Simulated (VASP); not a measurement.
# Ge: electric field gradients with PBE

The system is Ge.

```
Ge
1.0
     2.74776    0.00000    0.00000
     0.00000    2.74776    0.00000
     0.00000    0.00000    2.74776
Ge
1
Cartesian
  0.0000 0.0000 0.0000
```

This cell differs from its parent crystal: volume scaled by 1.04.

```
Program                : VASP 6.6.1
Task                   : electric field gradients
Functional             : PBE
Potentials or basis    : VASP PAW PBE potentials, release 64 (Ge_d)
Cutoff                 : 520 eV
k mesh                 : 13 × 13 × 13
Occupations            : fermi-dirac, width 0.05 eV
Spin                   : no spin polarisation
Dipole correction      : no
Further INCAR settings : ALGO = Normal; EDIFF = 1e-08; NBANDS = 13
```

```yaml
Pressure: -2.4 GPa
Band_gap_on_the_k_mesh: zero (band 7 reaches 11.87 eV, above the bottom of band 8 at 3.34 eV)
```

Levels at points of the mesh, in eV from the Fermi level:
```csv
k point,band 5,band 6,band 7,band 8,band 9,band 10
"(0.00, 0.00, 0.00)",-24.48,-12.47,6.31,6.31,6.31,9.81
```

Run time: 25 s on 1 thread of Intel Xeon 8259CL, with other jobs on the host, peak memory 0.14 GiB.

Caveat: without QUAD_EFG the Cq values of the log hold for a quadrupole moment of 1 mb, not for the nuclei.
